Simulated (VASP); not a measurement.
# SrSnP (P4/nmm) in VASP: further runs

Runs on SrSnP. Level: LDA. Tasks: single point.

Everything below comes from runs of VASP 6.6.1. Logs are shortened: lines on timing, memory, paths and dates and some standing lists are left out, and cuts for length are marked.

**1. The cell of the first run**

The structure is tetragonal, space group P4/nmm (No. 129). Conventional cell: a = 4.381 Å, b = 4.381 Å, c = 8.982 Å, α = 90.00°, β = 90.00°, γ = 90.00°. Within 4.0 Å of Sr (site symmetry 4mm) lie 5 P at 3.07 to 3.10 Å and 5 Sn at 3.46 to 3.99 Å. Sn (site symmetry 4mm) has 1 P at 2.46 Å and 4 Sn at 3.24 Å within 3.3 Å. P (site symmetry 4mm) has 1 Sn at 2.46 Å and 5 Sr at 3.07 to 3.10 Å within 3.2 Å.

**2. Single point, LDA**

The input, INCAR:

```
PREC = Accurate ; ENCUT = 500
EDIFF = 1E-6 ; ISMEAR = 0
SIGMA = 0.1 ; LREAL = F
LASPH = T ; NELM = 120
ALGO = Normal ; ISIF = 2
LWAVE = F ; LCHARG = F
GGA = CA ; NBANDS = 38
GGA_COMPAT = F
```

The input, KPOINTS:

```
regular mesh
0
Gamma
  4 4 2
```

The input, POSCAR:

```
SrSnP
1.0
    4.3811879600      0.0000000000      0.0000000000
    0.0000000000      4.3811879600      0.0000000000
    0.0000000000      0.0000000000      8.9822438000
Sr Sn P
2 2 2
Direct
    0.0000000000      0.5000000000      0.6674646100
    0.5000000000      0.0000000000      0.3325353900
    0.5000000000      0.0000000000      0.9473692400
    0.0000000000      0.5000000000      0.0526307600
    0.0000000000      0.5000000000      0.3260566400
    0.5000000000      0.0000000000      0.6739433600
```

Potentials or basis: VASP PAW LDA potentials, release 64 (Sr_sv, Sn_d, P).

Command:

```
$ cat potpaw_LDA.64/Sr_sv/POTCAR potpaw_LDA.64/Sn_d/POTCAR potpaw_LDA.64/P/POTCAR > POTCAR
$ mpirun -np 1 vasp_std > vasp.out
```

OUTCAR:

```text
PREC = Accurate
   ENCUT = 500
   EDIFF = 1E-6
   ISMEAR = 0
   LREAL = F
   LASPH = T
   NELM = 120
   ISIF = 2
   GGA = CA

 ion  position               nearest neighbor table
   1  0.000  0.500  0.667-   5 3.07   6 3.10   6 3.10   6 3.10   6 3.10   4 3.46   3 3.99   3 3.99
                             3 3.99   3 3.99   2 4.32   2 4.32   2 4.32   2 4.32
   2  0.500  0.000  0.333-   6 3.07   5 3.10   5 3.10   5 3.10   5 3.10   3 3.46   4 3.99   4 3.99
                             4 3.99   4 3.99   1 4.32   1 4.32   1 4.32   1 4.32
   3  0.500  0.000  0.947-   6 2.46   4 3.24   4 3.24   4 3.24   4 3.24   2 3.46   1 3.99   1 3.99
                             1 3.99   1 3.99
   4  0.000  0.500  0.053-   5 2.46   3 3.24   3 3.24   3 3.24   3 3.24   1 3.46   2 3.99   2 3.99
                             2 3.99   2 3.99
   5  0.000  0.500  0.326-   4 2.46   1 3.07   2 3.10   2 3.10   2 3.10   2 3.10
   6  0.500  0.000  0.674-   3 2.46   2 3.07   1 3.10   1 3.10   1 3.10   1 3.10

  LATTYP: Found a simple tetragonal cell.
 ALAT       =     4.3811879600
 C/A-ratio  =     2.0501845349

  Lattice vectors:

 A1 = (   4.3811879600,   0.0000000000,   0.0000000000)
 A2 = (   0.0000000000,   4.3811879600,   0.0000000000)
 A3 = (   0.0000000000,   0.0000000000,   8.9822438000)

Analysis of symmetry for initial positions (statically):
=====================================================================
 Subroutine PRICEL returns:
 Original cell was already a primitive cell.

 Routine SETGRP: Setting up the symmetry group for a
 simple tetragonal supercell.

 Subroutine GETGRP returns: Found 16 space group operations
 (whereof  8 operations were pure point group operations)
 out of a pool of 16 trial point group operations.

The static configuration has the point symmetry D_2d.
 The point group associated with its full space group is D_4h.

Analysis of symmetry for dynamics (positions and initial velocities):
=====================================================================
 Subroutine PRICEL returns:
 Original cell was already a primitive cell.

 Routine SETGRP: Setting up the symmetry group for a
 simple tetragonal supercell.

 Subroutine GETGRP returns: Found 16 space group operations
 (whereof  8 operations were pure point group operations)
 out of a pool of 16 trial point group operations.

The dynamic configuration has the point symmetry D_2d.
 The point group associated with its full space group is D_4h.

 Subroutine INISYM returns: Found 16 space group operations
 (whereof  8 operations are pure point group operations),
 and found     1 'primitive' translations

----------------------------------------------------------------------------------------

                                     Primitive cell

  volume of cell :     172.4124

  direct lattice vectors                    reciprocal lattice vectors
     4.381187960  0.000000000  0.000000000     0.228248596  0.000000000  0.000000000
     0.000000000  4.381187960  0.000000000     0.000000000  0.228248596  0.000000000
     0.000000000  0.000000000  8.982243800     0.000000000  0.000000000  0.111330757

  length of vectors
     4.381187960  4.381187960  8.982243800     0.228248596  0.228248596  0.111330757

  position of ions in fractional coordinates (direct lattice)
     0.000000000  0.500000000  0.667464610
     0.500000000  0.000000000  0.332535390
     0.500000000  0.000000000  0.947369240
     0.000000000  0.500000000  0.052630760
     0.000000000  0.500000000  0.326056640
     0.500000000  0.000000000  0.673943360

  ion indices of the primitive-cell ions
   primitive index   ion index
                 1           1
                 2           2
                 3           3
                 4           4
                 5           5
                 6           6

----------------------------------------------------------------------------------------

 KPOINTS: regular mesh

Automatic generation of k-mesh.
 Grid dimensions read from file:
 generate k-points for:    4    4    2

 Generating k-lattice:

  Cartesian coordinates                     Fractional coordinates (reciprocal lattice)
     0.057062149  0.000000000  0.000000000     0.250000000  0.000000000  0.000000000
     0.000000000  0.057062149  0.000000000     0.000000000  0.250000000  0.000000000
     0.000000000  0.000000000  0.055665378     0.000000000  0.000000000  0.500000000

  Length of vectors
     0.057062149  0.057062149  0.055665378

  Shift w.r.t. Gamma in fractional coordinates (k-lattice)
     0.000000000  0.000000000  0.000000000

 Subroutine IBZKPT returns following result:
 ===========================================

 Found     12 irreducible k-points:

 Following reciprocal coordinates:
            Coordinates               Weight
  0.000000  0.000000  0.000000      1.000000
  0.250000  0.000000  0.000000      4.000000
  0.500000  0.000000  0.000000      2.000000
  0.250000  0.250000  0.000000      4.000000
  0.500000  0.250000  0.000000      4.000000
  0.500000  0.500000  0.000000      1.000000
  0.000000  0.000000  0.500000      1.000000
  0.250000  0.000000  0.500000      4.000000
  0.500000  0.000000  0.500000      2.000000
  0.250000  0.250000  0.500000      4.000000
  0.500000  0.250000  0.500000      4.000000
  0.500000  0.500000  0.500000      1.000000
   k-points           NKPTS =     12   k-points in BZ     NKDIM =     12   number of bands    NBANDS=     38
   number of dos      NEDOS =    301   number of ions     NIONS =      6
   total plane-waves  NPLWV =  71680
   dimension x,y,z NGX =    32 NGY =   32 NGZ =   70
   dimension x,y,z NGXF=    64 NGYF=   64 NGZF=  140
   ions per type =               2   2   2
   NGX,Y,Z   is equivalent  to a cutoff of  12.14, 12.14, 12.96 a.u.
   NGXF,Y,Z  is equivalent  to a cutoff of  24.29, 24.29, 25.91 a.u.
 SYSTEM =  unknown system
   PREC   = accura    normal or accurate (medium, high low for compatibility)
   ISTART =      0    job   : 0-new  1-cont  2-samecut
   ICHARG =      2    charge: 1-file 2-atom 10-const
   ISPIN  =      1    spin polarized calculation?
   LNONCOLLINEAR =      F non collinear calculations
   LSORBIT =      F    spin-orbit coupling
   LASPH  =      T    aspherical Exc in radial PAW
   ENCUT  =  500.0 eV  36.75 Ry    6.06 a.u.   7.99  7.99 16.38*2*pi/ulx,y,z
   NELM   =    120;   NELMIN=  2; NELMDL= -5     # of ELM steps
   EDIFF  = 0.1E-05   stopping-criterion for ELM
   LREAL  =      F    real-space projection
   EDIFFG = 0.1E-04   stopping-criterion for IOM
   NSW    =      0    number of steps for IOM
   IBRION =     -1    ionic relax: 0-MD 1-quasi-New 2-CG
   NFREE  =      0    steps in history (QN), initial steepest desc. (CG)
   ISIF   =      2    stress and relaxation
   ISYM   =      2    0-nonsym 1-usesym 2-fastsym
   POTIM  = 0.5000    time-step for ionic-motion
   TEBEG  =    0.0;   TEEND  =   0.0 temperature during run
   PSTRESS=    0.0 pullay stress
   NELECT =      58.0000    total number of electrons
   NUPDOWN=      -1.0000    fix difference up-down
   EMIN   =  10.00;   EMAX   =-10.00  energy-range for DOS
   EFERMI =   0.00;   METHOD = LEGACY
   ISMEAR =     0;   SIGMA  =   0.10  broadening in eV -4-tet -1-fermi 0-gaus
   EFERMI_NEDOS =   21; number of points for ismear=-14 and -15
   IALGO  =     38    algorithm
   IMIX   =      4    mixing-type and parameters
     AMIX     =   0.40;   BMIX     =  1.00
     AMIX_MAG =   1.60;   BMIX_MAG =  1.00
  volume/ion in A,a.u.               =      28.74       193.92
  Fermi-wavevector in a.u.,A,eV,Ry     =   1.138574  2.151593 17.637925  1.296351
  Thomas-Fermi vector in A             =   2.275278
   LORBIT       =      0    0 simple, 1 ext, 2 COOP (PROOUT), +10 PAW based schemes
   GGA     = CA    functional components
   LHFCALC =     F    Hartree Fock is set to
   AEXX    =    0.0000 exact exchange contribution
   IVDW    =     0    specifies the selected vdW correction
   LEPSILON=     F    determine dielectric tensor
   LRPA    =     F    only Hartree local field effects (RPA)
 non-spin polarized calculation
 Gauss-broadening in eV      SIGMA  =   0.10
  energy-cutoff  :      500.00
  volume of cell :      172.41
 maximum number of plane-waves:      4424
 NGX is ok and might be reduce to    32

 number of electron      57.9999982 magnetization

 Free energy of the ion-electron system (eV)
  ---------------------------------------------------
  ext. energy  EPLUGINS =         0.00000000
  ---------------------------------------------------
  free energy    TOTEN  =       -29.46900229 eV

  energy without entropy =      -29.45960188  energy(sigma->0) =      -29.46430208

 E-fermi :   4.4717     XC(G=0):  -9.4985

 val. band max:        4.4524573185   @ k =   0.2500   0.0000   0.0000
 cond. band min:       4.7158305159   @ k =   0.2500   0.0000   0.0000
 fundamental gap:      0.2633731974
 Fermi energy:         4.4716954042

 k-point     1 :       0.0000    0.0000    0.0000
  band No.  band energies     occupation
      1     -30.4707      2.00000
      2     -30.4607      2.00000
      3     -17.1945      2.00000
      4     -17.1287      2.00000
      5     -17.0791      2.00000
      6     -17.0456      2.00000
[... 30 lines left out ...]
     37       8.4034      0.00000
     38       8.4336      0.00000

 k-point     2 :       0.2500    0.0000    0.0000
  band No.  band energies     occupation
      1     -30.4671      2.00000
      2     -30.4601      2.00000
      3     -17.1726      2.00000
      4     -17.1084      2.00000
      5     -17.0868      2.00000
      6     -17.0655      2.00000
[... 30 lines left out ...]
     37       8.6898      0.00000
     38       8.7026      0.00000
[... 367 lines left out ...]
     37       9.7297      0.00000
     38       9.7608      0.00000

 k-point    12 :       0.5000    0.5000    0.5000
  band No.  band energies     occupation
      1     -30.4575      2.00000
      2     -30.4575      2.00000
      3     -17.1149      2.00000
      4     -17.1149      2.00000
      5     -17.0502      2.00000
      6     -17.0502      2.00000
[... 30 lines left out ...]
     37       9.5674      0.00000
     38       9.5675      0.00000

------------------------ aborting loop because EDIFF is reached ----------------------------------------

  FORCE on cell =-STRESS in cart. coord.  units (eV):
  Direction    XX          YY          ZZ          XY          YZ          ZX
  --------------------------------------------------------------------------------------
  -------------------------------------------------------------------------------------
  Total       -3.3166950     -3.3166950     -2.7042779      0.0000000      0.0000000      0.0000000
  in kB      -30.8210556    -30.8210556    -25.1300464      0.0000000      0.0000000      0.0000000
  external PRESSURE =     -28.9240525 kB  Pullay stress =       0.0000000 kB

 VOLUME and BASIS-vectors are now :
 -----------------------------------------------------------------------------
  energy-cutoff  :      500.00
  volume of cell :      172.41
      direct lattice vectors                 reciprocal lattice vectors
     4.381187960  0.000000000  0.000000000     0.228248596  0.000000000  0.000000000
     0.000000000  4.381187960  0.000000000     0.000000000  0.228248596  0.000000000
     0.000000000  0.000000000  8.982243800     0.000000000  0.000000000  0.111330757

 POSITION                                       TOTAL-FORCE (eV/Angst)
 -----------------------------------------------------------------------------------
      0.00000      2.19059      5.99533         0.000000     -0.000000     -0.036410
      2.19059      0.00000      2.98691        -0.000000     -0.000000      0.036410
      2.19059      0.00000      8.50950         0.000000     -0.000000      0.057747
      0.00000      2.19059      0.47274        -0.000000     -0.000000     -0.057747
      0.00000      2.19059      2.92872        -0.000000      0.000000      0.097766
      2.19059      0.00000      6.05352        -0.000000     -0.000000     -0.097766
 -----------------------------------------------------------------------------------
    total drift:                                0.000000      0.000000     -0.000000

  FREE ENERGIE OF THE ION-ELECTRON SYSTEM (eV)
  ---------------------------------------------------
  free  energy   TOTEN  =       -29.4690022897 eV

  energy  without entropy=      -29.4596018802  energy(sigma->0) =      -29.46430208
```

Run time: 1.8 min. Hardware: 1 thread of Intel Xeon 8259CL, shared host; peak memory 0.25 GiB.

What came out:

| Item | Value |
| --- | --- |
| Free energy | -29.4690 eV |
| Pressure | -2.9 GPa |
| Largest force | 0.098 eV/Å |
| Band gap on the k mesh | zero (bands 29 and 30 overlap by 2.87 eV) |

Forces on the atoms (eV/Å):
```
Sr   0.000  0.000 -0.036
Sr   0.000  0.000  0.036
Sn   0.000  0.000  0.058
Sn   0.000  0.000 -0.058
P    0.000  0.000  0.098
P    0.000  0.000 -0.098
```

Stress tensor (GPa, compression positive):
```
-3.08  0.00  0.00
 0.00 -3.08  0.00
 0.00  0.00 -2.51
```

Caveat: spin-orbit coupling is left out, which moves the levels of the heavy elements.

**3. Single point, LDA**

This run uses another cell than the first one, of 26.78 Å³/atom.

The input, INCAR:

```
SYSTEM = SrSnP
PREC = Accurate
ENCUT = 500
EDIFF = 1E-6
ISMEAR = 0
SIGMA = 0.1
LREAL = .FALSE.
LASPH = .TRUE.
NELM = 120
ALGO = Normal
ISIF = 2
LWAVE = .FALSE.
LCHARG = .FALSE.
NBANDS = 38
GGA_COMPAT = .FALSE.
```

The input, KPOINTS:

```
Automatic mesh
0
G
  8 8 4
  0 0 0
```

The input, POSCAR:

```
SrSnP
1.0
    4.2787234504      0.0000000000      0.0000000000
    0.0000000000      4.2787234504      0.0000000000
    0.0000000000      0.0000000000      8.7765606663
Sr Sn P
2 2 2
Direct
    0.0000000000      0.5000000000      0.6680330783
    0.5000000000      0.0000000000      0.3319669217
    0.5000000000      0.0000000000      0.9485637584
    0.0000000000      0.5000000000      0.0514362416
    0.0000000000      0.5000000000      0.3297309697
    0.5000000000      0.0000000000      0.6702690303
```

Potentials or basis: VASP PAW LDA potentials, release 64 (Sr_sv, Sn_d, P).

Command:

```
$ cat potpaw_LDA.64/Sr_sv/POTCAR potpaw_LDA.64/Sn_d/POTCAR potpaw_LDA.64/P/POTCAR > POTCAR
$ mpirun -np 1 vasp_std > vasp.out
```

Run time: 6.3 min. Hardware: 1 thread of Intel Xeon 8259CL, shared host; peak memory 0.36 GiB.

It converged, with:

```yaml
Free_energy: -29.5739 eV
Pressure: 0.1 GPa
Largest_force: 0.014 eV/Å
Band_gap_on_the_k_mesh: zero (bands 29 and 30 overlap by 3.03 eV)
```

Forces in eV/Å, atoms in the order of the input:
```
Sr   0.000  0.000  0.007
Sr   0.000  0.000 -0.007
Sn   0.000  0.000 -0.011
Sn   0.000  0.000  0.011
P    0.000  0.000 -0.014
P    0.000  0.000  0.014
```

Stress tensor (GPa, compression positive):
```
0.12 0.00 0.00
0.00 0.12 0.00
0.00 0.00 0.04
```

Levels at points of the mesh, in eV from the Fermi level:
```tsv
k point	band 27	band 28	band 29	band 30	band 31	band 32
(0.00, 0.00, 0.00)	-0.42	-0.42	0.05	0.05	0.98	2.03
(0.50, 0.00, 0.00)	-1.61	-1.61	1.42	1.42	1.53	1.53
(0.50, 0.50, 0.00)	-1.50	-1.50	-1.45	-1.45	2.58	2.58
(0.00, 0.00, 0.50)	-0.65	-0.65	0.63	0.63	0.72	1.09
(0.50, 0.00, 0.50)	-1.63	-1.63	1.59	1.59	2.02	2.02
(0.50, 0.50, 0.50)	-1.72	-1.72	-0.49	-0.49	0.81	0.81
```

Caveat: spin-orbit coupling is left out, which moves the levels of the heavy elements.

The gap in the log of VASP goes by the Fermi energy; the results here count the filled bands.